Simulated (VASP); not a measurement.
# Ni (Fm-3m) in VASP: single point with r2SCAN

Aim: the single point of Ni with r2SCAN.

Everything below comes from runs of VASP 6.6.1. Logs are shortened: lines on timing, memory, paths and dates and some standing lists are left out, and cuts for length are marked.

### 1 The cell of the first run

The structure is cubic, space group Fm-3m (No. 225). Conventional cell: a = 3.531 Å, b = 3.531 Å, c = 3.531 Å, α = 90.00°, β = 90.00°, γ = 90.00°. Within 3.3 Å of Ni (site symmetry m-3m) lie 12 Ni at 2.50 Å.

### 2 Single point, r2SCAN

File POSCAR:

```
Ni
1.0
    0.0000000000     -1.7657500000     -1.7657500000
   -3.5315000000     -1.7657500000     -1.7657500000
    0.0000000000      1.7657500000     -1.7657500000
Ni
2
Direct
    0.0000000000      0.0000000000      0.0000000000
    0.0000000000      0.5000000000      0.5000000000
```

File INCAR.step1:

```
SYSTEM = Ni
PREC = Accurate
ENCUT = 520
ISMEAR = -1
SIGMA = 0.1
LREAL = .FALSE.
LASPH = .TRUE.
NELM = 60
NBANDS = 17
ISYM = 0
GGA = PE
ALGO = Normal
EDIFF = 1E-4
LWAVE = .TRUE.
LCHARG = .FALSE.
```

File INCAR.step2:

```
SYSTEM = Ni
PREC = Accurate
ENCUT = 520
EDIFF = 1E-6
ISMEAR = -1
SIGMA = 0.1
LREAL = .FALSE.
LASPH = .TRUE.
NELM = 60
ALGO = Normal
ISIF = 2
LWAVE = .FALSE.
LCHARG = .FALSE.
METAGGA = R2SCAN
LMIXTAU = .TRUE.
NBANDS = 17
ISYM = 0
ISTART = 1
```

File KPOINTS:

```
regular mesh
0
G
  13 8 11
  0 0 0
```

Potentials or basis: VASP PAW PBE potentials, release 64 (Ni).

Started as:

```bash
cat potpaw_PBE.64/Ni/POTCAR > POTCAR
cp INCAR.step1 INCAR
mpirun -np 1 vasp_std > vasp.out
cp INCAR.step2 INCAR
mpirun -np 1 vasp_std > vasp.out
```

OUTCAR:

```text
SYSTEM = Ni
   PREC = Accurate
   ENCUT = 520
   EDIFF = 1E-6
   ISMEAR = -1
   LREAL = .FALSE.
   LASPH = .TRUE.
   NELM = 60
   ISIF = 2
   METAGGA = R2SCAN
   ISYM = 0
   ISTART = 1

 ion  position               nearest neighbor table
   1  0.000  0.000  0.000-   2 2.50   2 2.50   2 2.50   2 2.50   2 2.50   2 2.50   2 2.50   2 2.50

   2  0.000  0.500  0.500-   1 2.50   1 2.50   1 2.50   1 2.50   1 2.50   1 2.50   1 2.50   1 2.50

IMPORTANT INFORMATION: All symmetrisations will be switched off!
NOSYMM: (Re-)initialisation of all symmetry stuff for point group C_1.

----------------------------------------------------------------------------------------

                                     Primitive cell

  volume of cell :      22.0215

  direct lattice vectors                    reciprocal lattice vectors
     0.000000000 -1.765750000 -1.765750000     0.283165794 -0.283165794 -0.283165794
    -3.531500000 -1.765750000 -1.765750000    -0.283165794  0.000000000  0.000000000
     0.000000000  1.765750000 -1.765750000     0.000000000  0.283165794 -0.283165794

  length of vectors
     2.497147598  4.325186513  2.497147598     0.490457541  0.283165794  0.400456906

  position of ions in fractional coordinates (direct lattice)
     0.000000000  0.000000000  0.000000000
     0.000000000  0.500000000  0.500000000

  ion indices of the primitive-cell ions
   primitive index   ion index
                 1           1
                 2           2

----------------------------------------------------------------------------------------

 KPOINTS: regular mesh

Automatic generation of k-mesh.
 Grid dimensions read from file:
 generate k-points for:   13    8   11

 Generating k-lattice:

  Cartesian coordinates                     Fractional coordinates (reciprocal lattice)
     0.021781984 -0.021781984 -0.021781984     0.076923077  0.000000000  0.000000000
    -0.035395724  0.000000000  0.000000000     0.000000000  0.125000000  0.000000000
     0.000000000  0.025742345 -0.025742345     0.000000000  0.000000000  0.090909091

  Length of vectors
     0.037727503  0.035395724  0.036405173

  Shift w.r.t. Gamma in fractional coordinates (k-lattice)
     0.000000000  0.000000000  0.000000000

 -----------------------------------------------------------------------------
|                                                                             |
|           W    W    AA    RRRRR   N    N  II  N    N   GGGG   !!!           |
|           W    W   A  A   R    R  NN   N  II  NN   N  G    G  !!!           |
|           W    W  A    A  R    R  N N  N  II  N N  N  G       !!!           |
|           W WW W  AAAAAA  RRRRR   N  N N  II  N  N N  G  GGG   !            |
|           WW  WW  A    A  R   R   N   NN  II  N   NN  G    G                |
|           W    W  A    A  R    R  N    N  II  N    N   GGGG   !!!           |
|                                                                             |
|     Your reciprocal lattice and k-lattice belong to different lattice       |
|     classes:                                                                |
|                                                                             |
|        The reciprocal lattice is simple tetragonal,                         |
|        whereas your k-lattice is simple monoclinic.                         |
|                                                                             |
|     Results are often still useful ...                                      |
|                                                                             |
 -----------------------------------------------------------------------------

 WARNING: IBZKPT: internal override: KBLOWUP is changed to .FALSE.
      ... skipping the blow-up phase ...

 Subroutine IBZKPT returns following result:
 ===========================================

 Found    573 irreducible k-points:

 Following reciprocal coordinates:
            Coordinates               Weight
  0.000000  0.000000  0.000000      1.000000
  0.076923  0.000000  0.000000      2.000000
  0.153846  0.000000  0.000000      2.000000
  0.230769  0.000000  0.000000      2.000000
  0.307692  0.000000  0.000000      2.000000
  0.384615  0.000000  0.000000      2.000000
[... 16 lines left out ...]
  0.153846  0.250000  0.000000      2.000000
  0.230769  0.250000  0.000000      2.000000
 [... further k-points ...]
   k-points           NKPTS =    573   k-points in BZ     NKDIM =    573   number of bands    NBANDS=     17
   number of dos      NEDOS =    301   number of ions     NIONS =      2
   total plane-waves  NPLWV =  12800
   dimension x,y,z NGX =    20 NGY =   32 NGZ =   20
   dimension x,y,z NGXF=    40 NGYF=   64 NGZF=   40
   ions per type =               2
   NGX,Y,Z   is equivalent  to a cutoff of  13.31, 12.30, 13.31 a.u.
   NGXF,Y,Z  is equivalent  to a cutoff of  26.63, 24.60, 26.63 a.u.
 SYSTEM =  Ni
   PREC   = accura    normal or accurate (medium, high low for compatibility)
   ISTART =      1    job   : 0-new  1-cont  2-samecut
   ICHARG =      0    charge: 1-file 2-atom 10-const
   ISPIN  =      1    spin polarized calculation?
   LNONCOLLINEAR =      F non collinear calculations
   LSORBIT =      F    spin-orbit coupling
   LASPH  =      T    aspherical Exc in radial PAW
   ENCUT  =  520.0 eV  38.22 Ry    6.18 a.u.   4.64  8.04  4.64*2*pi/ulx,y,z
   NELM   =     60;   NELMIN=  2; NELMDL=  0     # of ELM steps
   EDIFF  = 0.1E-05   stopping-criterion for ELM
   LREAL  =      F    real-space projection
   EDIFFG = 0.1E-04   stopping-criterion for IOM
   NSW    =      0    number of steps for IOM
   IBRION =     -1    ionic relax: 0-MD 1-quasi-New 2-CG
   NFREE  =      0    steps in history (QN), initial steepest desc. (CG)
   ISIF   =      2    stress and relaxation
   ISYM   =      0    0-nonsym 1-usesym 2-fastsym
   POTIM  = 0.5000    time-step for ionic-motion
   TEBEG  =    0.0;   TEEND  =   0.0 temperature during run
   PSTRESS=    0.0 pullay stress
   NELECT =      20.0000    total number of electrons
   NUPDOWN=      -1.0000    fix difference up-down
   EMIN   =  10.00;   EMAX   =-10.00  energy-range for DOS
   EFERMI =   0.00;   METHOD = LEGACY
   ISMEAR =    -1;   SIGMA  =   0.10  broadening in eV -4-tet -1-fermi 0-gaus
   EFERMI_NEDOS =   21; number of points for ismear=-14 and -15
   IALGO  =     38    algorithm
   IMIX   =      4    mixing-type and parameters
     AMIX     =   0.40;   BMIX     =  1.00
     AMIX_MAG =   1.60;   BMIX_MAG =  1.00
  volume/ion in A,a.u.               =      11.01        74.30
  Fermi-wavevector in a.u.,A,eV,Ry     =   1.585388  2.995949 34.197641  2.513456
  Thomas-Fermi vector in A             =   2.684860
   LORBIT       =      0    0 simple, 1 ext, 2 COOP (PROOUT), +10 PAW based schemes
   METAGGA = R2SCAN    functional components
   LHFCALC =     F    Hartree Fock is set to
   AEXX    =    0.0000 exact exchange contribution
   IVDW    =     0    specifies the selected vdW correction
   LEPSILON=     F    determine dielectric tensor
   LRPA    =     F    only Hartree local field effects (RPA)
 non-spin polarized calculation
  energy-cutoff  :      520.00
  volume of cell :       22.02
 maximum number of plane-waves:       613
   NGX =  9   NGY = 17   NGZ =  9

 number of electron      19.9999988 magnetization

 Free energy of the ion-electron system (eV)
  ---------------------------------------------------
  ext. energy  EPLUGINS =         0.00000000
  ---------------------------------------------------
  free energy    TOTEN  =       -23.70594355 eV

  energy without entropy =      -23.53231850  energy(sigma->0) =      -23.61913103

 E-fermi :   8.8144     XC(G=0): -14.2718

 val. band max:        8.8134287451   @ k =  -0.4615  -0.2500   0.2727
 cond. band min:       8.8145534680   @ k =  -0.4615   0.3750   0.2727
 fundamental gap:      0.0011247229
 Fermi energy:         8.8144162302

 k-point     1 :       0.0000    0.0000    0.0000
  band No.  band energies     occupation
      1      -0.2659      2.00000
      2       4.4413      2.00000
      3       5.0830      2.00000
      4       6.9567      2.00000
      5       6.9596      2.00000
      6       6.9608      2.00000
[... 9 lines left out ...]
     16      29.2043      0.00000
     17      33.1174      0.00000

 k-point     2 :       0.0769    0.0000    0.0000
  band No.  band energies     occupation
      1      -0.0278      2.00000
      2       4.5276      2.00000
      3       5.1585      2.00000
      4       6.8934      2.00000
      5       7.0106      2.00000
      6       7.0125      2.00000
[... 9 lines left out ...]
     16      30.0545      0.00000
     17      32.5333      0.00000

 k-point     3 :       0.1538    0.0000    0.0000
  band No.  band energies     occupation
      1       0.6671      2.00000
      2       4.7679      2.00000
      3       5.3635      2.00000
      4       6.7345      2.00000
      5       7.1195      2.00000
      6       7.1210      2.00000
[... 9 lines left out ...]
     16      29.0001      0.00000
     17      30.8396      0.00000

 k-point     4 :       0.2308    0.0000    0.0000
  band No.  band energies     occupation
      1       1.7440      2.00000
      2       5.0389      2.00000
      3       5.6549      2.00000
      4       6.5841      2.00000
      5       7.0067      2.00000
      6       7.1534      2.00000
[... 9 lines left out ...]
     16      27.4525      0.00000
     17      31.3843      0.00000
[... 343 lines left out ...]
      1       0.2900      2.00000
      2       4.5197      2.00000
      3       5.2554      2.00000
      4       6.7953      2.00000
      5       7.0800      2.00000
      6       7.0885      2.00000
[... 9 lines left out ...]
     16      30.1939      0.00000
     17      31.3011      0.00000

 k-point    23 :       0.1538    0.2500    0.0000
  band No.  band energies     occupation
      1       0.4822      2.00000
      2       4.7643      2.00000
      3       5.3105      2.00000
      4       6.7660      2.00000
      5       7.1012      2.00000
      6       7.1045      2.00000
[... 9 lines left out ...]
     16      30.0185      0.00000
     17      30.7604      0.00000

 k-point    24 :       0.2308    0.2500    0.0000
  band No.  band energies     occupation
      1       1.1216      2.00000
      2       5.0909      2.00000
      3       5.4703      2.00000
      4       6.6008      2.00000
      5       7.1654      2.00000
      6       7.2408      2.00000
[... 9 lines left out ...]
     16      28.8090      0.00000
     17      30.1559      0.00000

 [... further k-points ...]

------------------------ aborting loop because EDIFF is reached ----------------------------------------

  FORCE on cell =-STRESS in cart. coord.  units (eV):
  Direction    XX          YY          ZZ          XY          YZ          ZX
  --------------------------------------------------------------------------------------
  -------------------------------------------------------------------------------------
  Total       -1.4439949     -1.4248349     -1.4248369     -0.0012636     -0.0100791     -0.0012634
  in kB     -105.0578707   -103.6638851   -103.6640304     -0.0919322     -0.7333046     -0.0919158
  external PRESSURE =    -104.1285954 kB  Pullay stress =       0.0000000 kB

 VOLUME and BASIS-vectors are now :
 -----------------------------------------------------------------------------
  energy-cutoff  :      520.00
  volume of cell :       22.02
      direct lattice vectors                 reciprocal lattice vectors
     0.000000000 -1.765750000 -1.765750000     0.283165794 -0.283165794 -0.283165794
    -3.531500000 -1.765750000 -1.765750000    -0.283165794  0.000000000  0.000000000
     0.000000000  1.765750000 -1.765750000     0.000000000  0.283165794 -0.283165794

 POSITION                                       TOTAL-FORCE (eV/Angst)
 -----------------------------------------------------------------------------------
      0.00000      0.00000      0.00000        -0.000000     -0.000000      0.000000
     -1.76575      0.00000     -1.76575         0.000000      0.000000     -0.000000
 -----------------------------------------------------------------------------------
    total drift:                               -0.000000      0.000000      0.000000

  FREE ENERGIE OF THE ION-ELECTRON SYSTEM (eV)
  ---------------------------------------------------
  free  energy   TOTEN  =       -23.7059435520 eV

  energy  without entropy=      -23.5323184994  energy(sigma->0) =      -23.61913103
```

Run time: 8.5 min. Hardware: 1 thread of Intel Xeon Platinum 8375C at 2.90GHz (Ice Lake), shared host; peak memory 0.29 GiB.

What came out:

```
Free energy            : -23.7059 eV
Pressure               : -10.4 GPa
Band gap on the k mesh : zero (bands 10 and 11 overlap by 0.76 eV)
```

Caveat: the cell stands under tension; the PAW data sets were made with another functional, which shifts forces and pressure a little; the run has no spin polarisation.
